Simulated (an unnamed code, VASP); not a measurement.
## One calculation of Si2Se, two programs

```xyz
6
Lattice="4.9499 0.0000 0.0000 0.0000 7.1330 0.0000 0.0000 0.0000 3.3002" Properties=species:S:1:pos:R:3 pbc="T T T"
Si    0.7151    2.5630    0.0000
Si    4.2348    4.5700    0.0000
Si    3.1901    1.0035    1.6501
Si    1.7598    6.1295    1.6501
Se    0.0000    0.0000    0.0000
Se    2.4749    3.5665    1.6501
```

Alike in both runs: functional PBE; k mesh 8 × 6 × 12; occupations gaussian, width 0.1 eV; no spin polarisation.

The unnamed code relaxed the structure, and its values are those at the end. VASP's run is a single point on that final structure, the one shown.

```csv
,VASP,unnamed code
version,VASP 6.6.1,unnamed code
potentials or method,"VASP PAW PBE potentials, release 64 (Si, Se)","scalar-relativistic, plane waves, PAW"
plane-wave cutoff (eV),520,420
valence electrons in the cell,28,48
```

```tsv
	VASP	unnamed code	unnamed code less VASP
gap on the k mesh at the Fermi level (eV)	none	none	-
pressure (GPa)	0.0	0.0	-0.03
rms of the force components (eV/Å)	0.005	0.003	-0.0020
```

A gap of «none» marks a metal or a gap that the smearing closes. The functional is the same, so the differences come from potentials, cutoffs and numerics. VASP's potentials hold 28 valence electrons a cell and the unnamed code's 48, so a difference there can come from the potentials and not from the codes.

Time and hardware:

|  | unnamed code | VASP |
| --- | --- | --- |
| wall time | 172 s | not given |
| run on | 1 thread | 1 core |
| processor | Arm Neoverse V1 | Intel Xeon 8259CL |
| launch command | `dft run input.yaml --threads 1 --pin off --max-ram 2560MiB --backend cpu --events-out ev --progress --plain --runs-dir out` | `mpirun -np 1 vasp_std > vasp.out` |

Each time is that of a single run on a host shared with other jobs, which can slow it. The unnamed code's time covers its whole relaxation, of 5 steps. The unnamed code was a development build.
